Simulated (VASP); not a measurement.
# NiO (Fm-3m) in VASP: settings compared

NiO is run at these levels: PBEsol+U, LDA, PBE+D3(BJ)+U, PBEsol+D4+U, r2SCAN+D3(BJ)+U; tasks: single point, elastic constants, electric field gradients.

Program: VASP 6.6.1. These are calculated values, not measurements. Logs are shortened: lines on timing, memory, paths and dates and some standing lists are left out, and cuts for length are marked.

## Step 1: The cell of the first run

The structure is cubic, space group Fm-3m (No. 225). Conventional cell: a = 4.172 Å, b = 4.172 Å, c = 4.172 Å, α = 90.00°, β = 90.00°, γ = 90.00°. Within 2.8 Å of Ni (site symmetry m-3m) lie 6 O at 2.09 Å. O (site symmetry m-3m) has 6 Ni at 2.09 Å within 2.8 Å.

## Step 2: Single point, PBEsol+U, collinear spin, ferromagnetic start

The input, INCAR:

```
SYSTEM = NiO
PREC = Accurate
ENCUT = 520
EDIFF = 1E-6
ISMEAR = -1
SIGMA = 0.05
LREAL = .FALSE.
LASPH = .TRUE.
NELM = 150
ALGO = Normal
ISIF = 2
LWAVE = .FALSE.
LCHARG = .FALSE.
ISPIN = 2
MAGMOM = 1 0
LORBIT = 11
LMAXMIX = 4
LDAU = .TRUE.
LDAUTYPE = 2
LDAUL = 2 -1
LDAUU = 8 0
LDAUJ = 0 0
LDAUPRINT = 1
GGA = PS
NBANDS = 19
```

The input, KPOINTS:

```
Automatic mesh
0
G
  11 11 11
  0 0 0
```

The input, POSCAR:

```
NiO
1.0
    0.0000000000      2.0859016414      2.0859016414
    2.0859016414      0.0000000000      2.0859016414
    2.0859016414      2.0859016414      0.0000000000
Ni O
1 1
Direct
    0.0000000000      0.0000000000      0.0000000000
    0.5000000000      0.5000000000      0.5000000000
```

Potentials or basis: VASP PAW PBE potentials, release 64 (Ni, O).

Command:

```bash
$ cat potpaw_PBE.64/Ni/POTCAR potpaw_PBE.64/O/POTCAR > POTCAR
$ mpirun -np 1 vasp_std > vasp.out
```

OUTCAR:

```text
SYSTEM = NiO
   PREC = Accurate
   ENCUT = 520
   EDIFF = 1E-6
   ISMEAR = -1
   LREAL = .FALSE.
   LASPH = .TRUE.
   NELM = 150
   ISIF = 2
   ISPIN = 2
   LORBIT = 11
   GGA = PS

 ion  position               nearest neighbor table
   1  0.000  0.000  0.000-   2 2.09   2 2.09   2 2.09   2 2.09   2 2.09   2 2.09
   2  0.500  0.500  0.500-   1 2.09   1 2.09   1 2.09   1 2.09   1 2.09   1 2.09

  LATTYP: Found a face centered cubic cell.
 ALAT       =     4.1718032828

  Lattice vectors:

 A1 = (   0.0000000000,   2.0859016414,   2.0859016414)
 A2 = (   2.0859016414,   0.0000000000,   2.0859016414)
 A3 = (   2.0859016414,   2.0859016414,   0.0000000000)

Analysis of symmetry for initial positions (statically):
=====================================================================
 Subroutine PRICEL returns:
 Original cell was already a primitive cell.

 Routine SETGRP: Setting up the symmetry group for a
 face centered cubic supercell.

 Subroutine GETGRP returns: Found 48 space group operations
 (whereof 48 operations were pure point group operations)
 out of a pool of 48 trial point group operations.

The static configuration has the point symmetry O_h .

Analysis of symmetry for dynamics (positions and initial velocities):
=====================================================================
 Subroutine PRICEL returns:
 Original cell was already a primitive cell.

 Routine SETGRP: Setting up the symmetry group for a
 face centered cubic supercell.

 Subroutine GETGRP returns: Found 48 space group operations
 (whereof 48 operations were pure point group operations)
 out of a pool of 48 trial point group operations.

The dynamic configuration has the point symmetry O_h .

Analysis of structural, dynamic, and magnetic symmetry:
=====================================================================
 Subroutine PRICEL returns:
 Original cell was already a primitive cell.

 Routine SETGRP: Setting up the symmetry group for a
 face centered cubic supercell.

 Subroutine GETGRP returns: Found 48 space group operations
 (whereof 48 operations were pure point group operations)
 out of a pool of 48 trial point group operations.

The overall configuration has the point symmetry O_h .

 Subroutine INISYM returns: Found 48 space group operations
 (whereof 48 operations are pure point group operations),
 and found     1 'primitive' translations

----------------------------------------------------------------------------------------

                                     Primitive cell

  volume of cell :      18.1515

  direct lattice vectors                    reciprocal lattice vectors
     0.000000000  2.085901641  2.085901641    -0.239704495  0.239704495  0.239704495
     2.085901641  0.000000000  2.085901641     0.239704495 -0.239704495  0.239704495
     2.085901641  2.085901641  0.000000000     0.239704495  0.239704495 -0.239704495

  length of vectors
     2.949910391  2.949910391  2.949910391     0.415180364  0.415180364  0.415180364

  position of ions in fractional coordinates (direct lattice)
     0.000000000  0.000000000  0.000000000
     0.500000000  0.500000000  0.500000000

  ion indices of the primitive-cell ions
   primitive index   ion index
                 1           1
                 2           2

----------------------------------------------------------------------------------------

 KPOINTS: Automatic mesh

[... 65 lines left out ...]
   ENCUT  =  520.0 eV  38.22 Ry    6.18 a.u.   5.48  5.48  5.48*2*pi/ulx,y,z
   NELM   =    150;   NELMIN=  2; NELMDL= -5     # of ELM steps
   EDIFF  = 0.1E-05   stopping-criterion for ELM
   LREAL  =      F    real-space projection
   EDIFFG = 0.1E-04   stopping-criterion for IOM
   NSW    =      0    number of steps for IOM
   IBRION =     -1    ionic relax: 0-MD 1-quasi-New 2-CG
   NFREE  =      0    steps in history (QN), initial steepest desc. (CG)
   ISIF   =      2    stress and relaxation
   ISYM   =      2    0-nonsym 1-usesym 2-fastsym
   POTIM  = 0.5000    time-step for ionic-motion
   TEBEG  =    0.0;   TEEND  =   0.0 temperature during run
   PSTRESS=    0.0 pullay stress
   NELECT =      16.0000    total number of electrons
   NUPDOWN=      -1.0000    fix difference up-down
   EMIN   =  10.00;   EMAX   =-10.00  energy-range for DOS
   EFERMI =   0.00;   METHOD = LEGACY
   ISMEAR =    -1;   SIGMA  =   0.05  broadening in eV -4-tet -1-fermi 0-gaus
   EFERMI_NEDOS =   21; number of points for ismear=-14 and -15
   IALGO  =     38    algorithm
   IMIX   =      4    mixing-type and parameters
     AMIX     =   0.40;   BMIX     =  1.00
     AMIX_MAG =   1.60;   BMIX_MAG =  1.00
  volume/ion in A,a.u.               =       9.08        61.25
  Fermi-wavevector in a.u.,A,eV,Ry     =   1.569680  2.966264 33.523312  2.463894
  Thomas-Fermi vector in A             =   2.671526
   LORBIT       =     11    0 simple, 1 ext, 2 COOP (PROOUT), +10 PAW based schemes
 LDA+U is selected, type is set to LDAUTYPE =  2
   angular momentum for each species LDAUL =     2   -1
   U (eV)           for each species LDAUU =   8.0  0.0
   J (eV)           for each species LDAUJ =   0.0  0.0
   GGA     = PS    functional components
   LHFCALC =     F    Hartree Fock is set to
   AEXX    =    0.0000 exact exchange contribution
   IVDW    =     0    specifies the selected vdW correction
   LEPSILON=     F    determine dielectric tensor
   LRPA    =     F    only Hartree local field effects (RPA)
 spin polarized calculation
  energy-cutoff  :      520.00
  volume of cell :       18.15
 maximum number of plane-waves:       531
 NGX is ok and might be reduce to    24
   NGX = 11   NGY = 11   NGZ = 11

atom =   1  type =  1  l = 2

 onsite density matrix

spin component  1

  0.9893  0.0000 -0.0000  0.0000 -0.0000
  0.0000  0.9893 -0.0000  0.0000  0.0000
 -0.0000 -0.0000  1.0517  0.0000 -0.0000
  0.0000  0.0000  0.0000  0.9893 -0.0000
 -0.0000  0.0000 -0.0000 -0.0000  1.0517

spin component  2

  0.9885  0.0000  0.0000  0.0000  0.0000
  0.0000  0.9885  0.0000  0.0000 -0.0000
  0.0000  0.0000  0.1255  0.0000  0.0000
  0.0000  0.0000  0.0000  0.9885  0.0000
  0.0000 -0.0000  0.0000  0.0000  0.1255

 occupancies and eigenvectors

  o =  0.1255  v =  0.0000  0.0000  0.0000  0.0000  0.0000  0.0000  0.0000 -0.0047 -0.0000  1.0000      0.0000  0.0000  0.0000  0.0000  0.0000  0.0000  0.0000  0.0000  0.0000  0.0000
  o =  0.1255  v =  0.0000  0.0000  0.0000  0.0000  0.0000  0.0000 -0.0000 -1.0000  0.0000 -0.0047      0.0000  0.0000  0.0000  0.0000  0.0000  0.0000  0.0000  0.0000  0.0000  0.0000
  o =  0.9885  v =  0.0000  0.0000  0.0000  0.0000  0.0000  0.0000  0.7983 -0.0000 -0.6023 -0.0000      0.0000  0.0000  0.0000  0.0000  0.0000  0.0000  0.0000  0.0000  0.0000  0.0000
  o =  0.9885  v =  0.0000  0.0000  0.0000  0.0000  0.0000  0.0000  0.6023  0.0000  0.7983  0.0000      0.0000  0.0000  0.0000  0.0000  0.0000  0.0000  0.0000  0.0000  0.0000  0.0000
  o =  0.9885  v =  0.0000  0.0000  0.0000  0.0000  0.0000  1.0000  0.0000  0.0000  0.0000  0.0000      0.0000  0.0000  0.0000  0.0000  0.0000  0.0000  0.0000  0.0000  0.0000  0.0000
  o =  0.9893  v =  1.0000  0.0000  0.0000  0.0000  0.0000  0.0000  0.0000  0.0000  0.0000  0.0000      0.0000  0.0000  0.0000  0.0000  0.0000  0.0000  0.0000  0.0000  0.0000  0.0000
  o =  0.9893  v =  0.0000  0.9107  0.0000 -0.4130 -0.0000  0.0000  0.0000  0.0000  0.0000  0.0000      0.0000  0.0000  0.0000  0.0000  0.0000  0.0000  0.0000  0.0000  0.0000  0.0000
  o =  0.9893  v =  0.0000 -0.4130 -0.0000 -0.9107  0.0000  0.0000  0.0000  0.0000  0.0000  0.0000      0.0000  0.0000  0.0000  0.0000  0.0000  0.0000  0.0000  0.0000  0.0000  0.0000
  o =  1.0517  v =  0.0000  0.0000 -1.0000 -0.0000  0.0095  0.0000  0.0000  0.0000  0.0000  0.0000      0.0000  0.0000  0.0000  0.0000  0.0000  0.0000  0.0000  0.0000  0.0000  0.0000
  o =  1.0517  v =  0.0000  0.0000  0.0095 -0.0000  1.0000  0.0000  0.0000  0.0000  0.0000  0.0000      0.0000  0.0000  0.0000  0.0000  0.0000  0.0000  0.0000  0.0000  0.0000  0.0000

 number of electron      16.0000001 magnetization       1.9998979

 Free energy of the ion-electron system (eV)
  ---------------------------------------------------
  ext. energy  EPLUGINS =         0.00000000
  ---------------------------------------------------
  free energy    TOTEN  =       -10.77934268 eV

  energy without entropy =      -10.77934268  energy(sigma->0) =      -10.77934268

 E-fermi :   7.5508     XC(G=0): -12.9265

 val. band max:        6.3890326381   @ k =   0.4545   0.0000   0.0000
 cond. band min:       9.3886822737   @ k =   0.0000   0.0000   0.0000
 fundamental gap:      2.9996496356
 Fermi energy:         7.5507764694

 spin component 1

 k-point     1 :       0.0000    0.0000    0.0000
  band No.  band energies     occupation
      1     -12.1227      1.00000
      2      -0.5749      1.00000
      3      -0.5749      1.00000
      4       0.6952      1.00000
      5       0.6952      1.00000
      6       0.6952      1.00000
[... 1049 lines left out ...]
     18      37.8217      0.00000
     19      39.8782      0.00000

 [... further k-points ...]

------------------------ aborting loop because EDIFF is reached ----------------------------------------

  FORCE on cell =-STRESS in cart. coord.  units (eV):
  Direction    XX          YY          ZZ          XY          YZ          ZX
  --------------------------------------------------------------------------------------
  -------------------------------------------------------------------------------------
  Total       -1.0794741     -1.0794741     -1.0794741      0.0000000      0.0000000     -0.0000000
  in kB      -95.2821059    -95.2821059    -95.2821059      0.0000000      0.0000000     -0.0000000
  external PRESSURE =     -95.2821059 kB  Pullay stress =       0.0000000 kB

 VOLUME and BASIS-vectors are now :
 -----------------------------------------------------------------------------
  energy-cutoff  :      520.00
  volume of cell :       18.15
      direct lattice vectors                 reciprocal lattice vectors
     0.000000000  2.085901641  2.085901641    -0.239704495  0.239704495  0.239704495
     2.085901641  0.000000000  2.085901641     0.239704495 -0.239704495  0.239704495
     2.085901641  2.085901641  0.000000000     0.239704495  0.239704495 -0.239704495

 POSITION                                       TOTAL-FORCE (eV/Angst)
 -----------------------------------------------------------------------------------
      0.00000      0.00000      0.00000         0.000000      0.000000      0.000000
      2.08590      2.08590      2.08590         0.000000      0.000000      0.000000
 -----------------------------------------------------------------------------------
    total drift:                                0.000000     -0.000000     -0.000000

  FREE ENERGIE OF THE ION-ELECTRON SYSTEM (eV)
  ---------------------------------------------------
  free  energy   TOTEN  =       -10.7793426849 eV

  energy  without entropy=      -10.7793426849  energy(sigma->0) =      -10.77934268

 total charge

# of ion       s       p       d       tot
------------------------------------------
    1        0.351   0.438   8.257   9.045
    2        1.540   3.468   0.000   5.008
--------------------------------------------------
tot          1.891   3.906   8.257  14.053

 magnetization (x)

# of ion       s       p       d       tot
------------------------------------------
    1        0.011   0.013   1.850   1.875
    2        0.014   0.122   0.000   0.136
--------------------------------------------------
tot          0.025   0.135   1.850   2.011
```

Run time: 14 s. Hardware: 1 thread of Intel Xeon 6975P-C (Granite Rapids), shared host; peak memory 0.17 GiB.

Results:

```
Free energy                                           : -10.7793 eV
Pressure                                              : -9.5 GPa
Band gap on the k mesh                                : 3.00 eV (least direct gap 3.78 eV)
Net moment                                            : 2.00 μB per cell
Site moments                                          : Ni +1.88; O +0.14 μB
Valence electrons inside the program's atomic spheres : Ni 9.04; O 5.01
```

Eigenvalues of the final occupation matrices:
| site | spin | trace | eigenvalues |
| --- | --- | --- | --- |
| site 1 d | 1 | 5.07 | 0.99 0.99 0.99 1.05 1.05 |
| site 1 d | 2 | 3.22 | 0.13 0.13 0.99 0.99 0.99 |

Caveat: the cell stands under tension; the PAW data sets were made with another functional, which shifts forces and pressure a little; an odd mesh through Γ misses points on the zone boundary, where band edges can lie; a cell with one magnetic atom can't hold antiferromagnetic order, which such compounds often take.

## Step 3: Elastic constants, LDA, collinear spin, ferromagnetic start

The input, INCAR:

```
ALGO = Normal
EDIFF = 1E-8
ENCUT = 600
IBRION = 6
ISIF = 3
ISMEAR = -1
ISPIN = 2
LASPH = T
LCHARG = F
LMAXMIX = 4
LORBIT = 11
LREAL = F
LWAVE = F
MAGMOM = 1 0
NBANDS = 19
NELM = 150
NFREE = 2
NSW = 1
POTIM = 0.015
PREC = Accurate
SIGMA = 0.05
```

The input, KPOINTS:

```
k-points
0
Gamma
  8 8 8
```

POSCAR is that of step 2.

Potentials or basis: VASP PAW LDA potentials, release 64 (Ni, O).

Command:

```bash
$ cat potpaw_LDA.64/Ni/POTCAR potpaw_LDA.64/O/POTCAR > POTCAR
$ mpirun -np 1 vasp_std > vasp.out
```

Run time: 4.9 min. Hardware: 1 thread of Intel Xeon 6975P-C (Granite Rapids), shared host; peak memory 0.29 GiB.

It converged, with:

| Quantity | Value |
| --- | --- |
| Net moment | 0.67 μB per cell |
| Site moments | Ni +0.55; O +0.09 μB |
| Valence electrons inside the program's atomic spheres | Ni 9.08; O 4.90 |
| Elastic constants C11, C12, C44 | 214, 146, 50 GPa |
| Voigt bulk modulus | 168 GPa |
| Highest phonon frequency at Γ, LO-TO splitting left out | 249 cm⁻¹ |

Phonon frequencies in cm⁻¹ (negative: imaginary):
```csv
q point,frequencies
"(0.000, 0.000, 0.000)",0 0 0 249 249 249
```

Elastic tensor in Voigt notation (GPa, in the Cartesian axes of the cell as first typed):
```
214 146 146   0   0   0
146 214 146   0   0   0
146 146 214   0   0   0
  0   0   0  50   0   0
  0   0   0   0  50   0
  0   0   0   0   0  50
```

Clamped-ion elastic tensor (GPa):
```
214 146 146   0   0   0
146 214 146   0   0   0
146 146 214   0   0   0
  0   0   0  50   0   0
  0   0   0   0  50   0
  0   0   0   0   0  50
```

Note on the elastic constants: the cell is under a tension of 19.1 GPa (a pressure of −19.1 GPa), the mean of the first three numbers on the first "in kB" line of OUTCAR. That line isn't among those quoted here. VASP's IBRION = 6 tables leave the pressure out of the nine constants of the upper-left block (C11, C12, …, C33). This is a convention, and it matters only for a stressed cell: the moduli and the test of stability need the slopes of stress against strain, which include it. So 19.1 GPa was taken from those nine, and the others, such as C44, are unchanged. That makes C11 214 GPa in place of 233, and the Voigt bulk modulus 168 GPa in place of 187.

Caveat: the cell is under stress, which shifts elastic constants; a cell with one magnetic atom can't hold antiferromagnetic order, which such compounds often take.

[end of part 1 of 3]
